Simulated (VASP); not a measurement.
# AlAs (F-43m) in VASP: further runs, part 2 of 2

VASP 6.6.1.

## 3. Single point, PBE

Input file INCAR:

```
  ALGO = Normal
  EDIFF = 1E-6
  ENCUT = 500
  GGA = PE
  GGA_COMPAT = False
  ISIF = 2
  ISMEAR = 0
  LASPH = True
  LCHARG = True
  LELF = True
  LREAL = False
  LVHAR = True
  LWAVE = False
  NBANDS = 11
  NELM = 120
  PREC = Accurate
  SIGMA = 0.02
```

Input file KPOINTS:

```
k-points
0
Gamma
  8 8 8
```

Input file POSCAR:

```
AlAs
1.0
    0.0000000000      2.8639378912      2.8639378912
    2.8639378912      0.0000000000      2.8639378912
    2.8639378912      2.8639378912      0.0000000000
Al As
1 1
Direct
    0.0000000000      0.0000000000      0.0000000000
    0.2500000000      0.2500000000      0.2500000000
```

Potentials or basis: VASP PAW PBE potentials, release 64 (Al, As).

Command:

```console
cat potpaw_PBE.64/Al/POTCAR potpaw_PBE.64/As/POTCAR > POTCAR
mpirun -np 1 vasp_std > vasp.out
```

OUTCAR:

```text
EDIFF = 1E-6
   ENCUT = 500
   GGA = PE
   ISIF = 2
   ISMEAR = 0
   LASPH = True
   LREAL = False
   NELM = 120
   PREC = Accurate

 ion  position               nearest neighbor table
   1  0.000  0.000  0.000-   2 2.48   2 2.48   2 2.48   2 2.48
   2  0.250  0.250  0.250-   1 2.48   1 2.48   1 2.48   1 2.48

  LATTYP: Found a face centered cubic cell.
 ALAT       =     5.7278757824

  Lattice vectors:

 A1 = (   0.0000000000,   2.8639378912,   2.8639378912)
 A2 = (   2.8639378912,   0.0000000000,   2.8639378912)
 A3 = (   2.8639378912,   2.8639378912,   0.0000000000)

Analysis of symmetry for initial positions (statically):
=====================================================================
 Subroutine PRICEL returns:
 Original cell was already a primitive cell.

 Routine SETGRP: Setting up the symmetry group for a
 face centered cubic supercell.

 Subroutine GETGRP returns: Found 24 space group operations
 (whereof 24 operations were pure point group operations)
 out of a pool of 48 trial point group operations.

The static configuration has the point symmetry T_d .

Analysis of symmetry for dynamics (positions and initial velocities):
=====================================================================
 Subroutine PRICEL returns:
 Original cell was already a primitive cell.

 Routine SETGRP: Setting up the symmetry group for a
 face centered cubic supercell.

 Subroutine GETGRP returns: Found 24 space group operations
 (whereof 24 operations were pure point group operations)
 out of a pool of 48 trial point group operations.

The dynamic configuration has the point symmetry T_d .

 Subroutine INISYM returns: Found 24 space group operations
 (whereof 24 operations are pure point group operations),
 and found     1 'primitive' translations

----------------------------------------------------------------------------------------

                                     Primitive cell

  volume of cell :      46.9808

  direct lattice vectors                    reciprocal lattice vectors
     0.000000000  2.863937891  2.863937891    -0.174584792  0.174584792  0.174584792
     2.863937891  0.000000000  2.863937891     0.174584792 -0.174584792  0.174584792
     2.863937891  2.863937891  0.000000000     0.174584792  0.174584792 -0.174584792

  length of vectors
     4.050219808  4.050219808  4.050219808     0.302389729  0.302389729  0.302389729

  position of ions in fractional coordinates (direct lattice)
     0.000000000  0.000000000  0.000000000
     0.250000000  0.250000000  0.250000000

  ion indices of the primitive-cell ions
   primitive index   ion index
                 1           1
                 2           2

----------------------------------------------------------------------------------------

 KPOINTS: k-points

Automatic generation of k-mesh.
 Grid dimensions read from file:
 generate k-points for:    8    8    8

 Generating k-lattice:

  Cartesian coordinates                     Fractional coordinates (reciprocal lattice)
    -0.021823099  0.021823099  0.021823099     0.125000000  0.000000000  0.000000000
     0.021823099 -0.021823099  0.021823099     0.000000000  0.125000000  0.000000000
     0.021823099  0.021823099 -0.021823099     0.000000000  0.000000000  0.125000000

  Length of vectors
     0.037798716  0.037798716  0.037798716

  Shift w.r.t. Gamma in fractional coordinates (k-lattice)
     0.000000000  0.000000000  0.000000000

 Subroutine IBZKPT returns following result:
 ===========================================

 Found     29 irreducible k-points:

 Following reciprocal coordinates:
            Coordinates               Weight
  0.000000  0.000000  0.000000      1.000000
  0.125000  0.000000  0.000000      8.000000
  0.250000  0.000000  0.000000      8.000000
  0.375000  0.000000  0.000000      8.000000
  0.500000  0.000000  0.000000      4.000000
  0.125000  0.125000  0.000000      6.000000
[... 16 lines left out ...]
  0.500000  0.250000  0.125000     48.000000
 -0.375000  0.250000  0.125000     24.000000
 [... further k-points ...]
   k-points           NKPTS =     29   k-points in BZ     NKDIM =     29   number of bands    NBANDS=     11
   number of dos      NEDOS =    301   number of ions     NIONS =      2
   total plane-waves  NPLWV =  27000
   dimension x,y,z NGX =    30 NGY =   30 NGZ =   30
   dimension x,y,z NGXF=    60 NGYF=   60 NGZF=   60
   ions per type =               1   1
   NGX,Y,Z   is equivalent  to a cutoff of  12.31, 12.31, 12.31 a.u.
   NGXF,Y,Z  is equivalent  to a cutoff of  24.63, 24.63, 24.63 a.u.
 SYSTEM =  unknown system
   PREC   = accura    normal or accurate (medium, high low for compatibility)
   ISTART =      0    job   : 0-new  1-cont  2-samecut
   ICHARG =      2    charge: 1-file 2-atom 10-const
   ISPIN  =      1    spin polarized calculation?
   LNONCOLLINEAR =      F non collinear calculations
   LSORBIT =      F    spin-orbit coupling
   LASPH  =      T    aspherical Exc in radial PAW
   ENCUT  =  500.0 eV  36.75 Ry    6.06 a.u.   7.38  7.38  7.38*2*pi/ulx,y,z
   NELM   =    120;   NELMIN=  2; NELMDL= -5     # of ELM steps
   EDIFF  = 0.1E-05   stopping-criterion for ELM
   LREAL  =      F    real-space projection
   EDIFFG = 0.1E-04   stopping-criterion for IOM
   NSW    =      0    number of steps for IOM
   IBRION =     -1    ionic relax: 0-MD 1-quasi-New 2-CG
   NFREE  =      0    steps in history (QN), initial steepest desc. (CG)
   ISIF   =      2    stress and relaxation
   ISYM   =      2    0-nonsym 1-usesym 2-fastsym
   POTIM  = 0.5000    time-step for ionic-motion
   TEBEG  =    0.0;   TEEND  =   0.0 temperature during run
   PSTRESS=    0.0 pullay stress
   NELECT =       8.0000    total number of electrons
   NUPDOWN=      -1.0000    fix difference up-down
   EMIN   =  10.00;   EMAX   =-10.00  energy-range for DOS
   EFERMI =   0.00;   METHOD = LEGACY
   ISMEAR =     0;   SIGMA  =   0.02  broadening in eV -4-tet -1-fermi 0-gaus
   EFERMI_NEDOS =   21; number of points for ismear=-14 and -15
   IALGO  =     38    algorithm
   IMIX   =      4    mixing-type and parameters
     AMIX     =   0.40;   BMIX     =  1.00
     AMIX_MAG =   1.60;   BMIX_MAG =  1.00
  volume/ion in A,a.u.               =      23.49       158.52
  Fermi-wavevector in a.u.,A,eV,Ry     =   0.907398  1.714734 11.202649  0.823371
  Thomas-Fermi vector in A             =   2.031201
   LORBIT       =      0    0 simple, 1 ext, 2 COOP (PROOUT), +10 PAW based schemes
   GGA     = PE    functional components
   LHFCALC =     F    Hartree Fock is set to
   AEXX    =    0.0000 exact exchange contribution
   IVDW    =     0    specifies the selected vdW correction
   LEPSILON=     F    determine dielectric tensor
   LRPA    =     F    only Hartree local field effects (RPA)
 non-spin polarized calculation
 Gauss-broadening in eV      SIGMA  =   0.02
  energy-cutoff  :      500.00
  volume of cell :       46.98
 maximum number of plane-waves:      1243
 NGX is ok and might be reduce to    30

 number of electron       7.9999999 magnetization

 Free energy of the ion-electron system (eV)
  ---------------------------------------------------
  ext. energy  EPLUGINS =         0.00000000
  ---------------------------------------------------
  free energy    TOTEN  =        -9.38798299 eV

  energy without entropy =       -9.38798299  energy(sigma->0) =       -9.38798299

 E-fermi :   3.6742     XC(G=0):  -8.9046

 val. band max:        3.5939357758   @ k =   0.0000   0.0000   0.0000
 cond. band min:       5.0883528658   @ k =   0.5000   0.5000   0.0000
 fundamental gap:      1.4944170900
 Fermi energy:         3.6742390140

 k-point     1 :       0.0000    0.0000    0.0000
  band No.  band energies     occupation
      1      -8.0768      2.00000
      2       3.5939      2.00000
      3       3.5939      2.00000
      4       3.5939      2.00000
      5       5.3767      0.00000
      6       7.8209      0.00000
      7       7.8209      0.00000
      8       7.8209      0.00000
      9      12.2767      0.00000
     10      12.5362      0.00000
     11      12.5362      0.00000
[... 309 lines left out ...]
 k-point    24 :      -0.3750    0.2500    0.1250
  band No.  band energies     occupation
      1      -6.4890      2.00000
      2      -1.5398      2.00000
      3       0.9920      2.00000
      4       2.1108      2.00000
      5       7.1743      0.00000
      6       7.8048      0.00000
      7      10.1330      0.00000
      8      11.0969      0.00000
      9      11.8129      0.00000
     10      14.4571      0.00000
     11      15.6780      0.00000

 [... further k-points ...]

------------------------ aborting loop because EDIFF is reached ----------------------------------------

  FORCE on cell =-STRESS in cart. coord.  units (eV):
  Direction    XX          YY          ZZ          XY          YZ          ZX
  --------------------------------------------------------------------------------------
  -------------------------------------------------------------------------------------
  Total        0.0517110      0.0517110      0.0517110      0.0000000      0.0000000     -0.0000000
  in kB        1.7634905      1.7634905      1.7634905      0.0000000      0.0000000     -0.0000000
  external PRESSURE =       1.7634905 kB  Pullay stress =       0.0000000 kB

 VOLUME and BASIS-vectors are now :
 -----------------------------------------------------------------------------
  energy-cutoff  :      500.00
  volume of cell :       46.98
      direct lattice vectors                 reciprocal lattice vectors
     0.000000000  2.863937891  2.863937891    -0.174584792  0.174584792  0.174584792
     2.863937891  0.000000000  2.863937891     0.174584792 -0.174584792  0.174584792
     2.863937891  2.863937891  0.000000000     0.174584792  0.174584792 -0.174584792

 POSITION                                       TOTAL-FORCE (eV/Angst)
 -----------------------------------------------------------------------------------
      0.00000      0.00000      0.00000        -0.000000     -0.000000     -0.000000
      1.43197      1.43197      1.43197         0.000000      0.000000      0.000000
 -----------------------------------------------------------------------------------
    total drift:                               -0.000000     -0.000000     -0.000000

  FREE ENERGIE OF THE ION-ELECTRON SYSTEM (eV)
  ---------------------------------------------------
  free  energy   TOTEN  =        -9.3879829899 eV

  energy  without entropy=       -9.3879829899  energy(sigma->0) =       -9.38798299
```

stdout:

```text
POSCAR found type information on POSCAR AlAs
 POSCAR found :  2 types and       2 ions
 scaLAPACK will be used
 LDA part: xc-table for (Slater+PW92), standard interpolation
 POSCAR, INCAR and KPOINTS ok, starting setup
 FFT: planning ... GRIDC
 FFT: planning ... GRID_SOFT
 FFT: planning ... GRID
 WAVECAR not read
 entering main loop
```

Wall time 14 s (1 thread of Intel Xeon Platinum 8259CL at 2.50GHz (Skylake/Cascade Lake), shared host); peak memory 0.17 GiB.

Results:

| Item | Value |
| --- | --- |
| Free energy | -9.3880 eV |
| Pressure | 0.2 GPa |
| Band gap on the k mesh | 1.49 eV (least direct gap 1.78 eV) |

A k mesh can miss the band edges.
